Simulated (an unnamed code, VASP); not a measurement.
**One calculation of CsPbCl3, two programs**

```
Pb Cs Cl
1.0
     5.60500    0.00000    0.00000
     0.00000    5.60500    0.00000
     0.00000    0.00000    5.60500
Pb Cs Cl
1 1 3
Direct
  0.50000 0.50000 0.50000
  0.00000 0.00000 0.00000
  0.50000 0.00000 0.50000
  0.00000 0.50000 0.50000
  0.50000 0.50000 0.00000
```

Alike in both runs: functional PBEsol; k mesh 5 × 5 × 5; occupations fermi-dirac, width 0.05 eV; non-collinear spin, spin-orbit coupling.

|  | VASP | unnamed code |
| --- | --- | --- |
| version | VASP 6.6.1 | unnamed code |
| potentials or method | VASP PAW PBE potentials, release 64 (Pb_d, Cs_sv, Cl) | unnamed-code PAW |
| plane-wave cutoff (eV) | 520 | 420 |
| valence electrons in the cell | 44 | 44 |
| task | single point | band structure |

```tsv
	VASP	unnamed code	unnamed code less VASP
pressure (GPa)	0.0	0.0	0.00
```

VASP's potentials were made for PBE, not for PBEsol. The functional is the same, so the differences come from potentials, cutoffs and numerics.

How long it took:

|  | VASP | unnamed code |
| --- | --- | --- |
| wall time | not given | 131 s |
| run on | 1 core | 2 threads |
| processor | Intel Xeon Platinum 8488C (Sapphire Rapids) | AMD EPYC (Zen 3) |
| launch command | `mpirun -np 1 vasp_ncl > vasp.out` | `dft run input.yaml --threads 2 --pin off --max-ram 5632MiB --backend cpu --events-out ev --progress --plain --runs-dir out` |

Each run was timed once on a shared host, so it is rough. A time includes anything else that the run computed. The unnamed code was a development build.
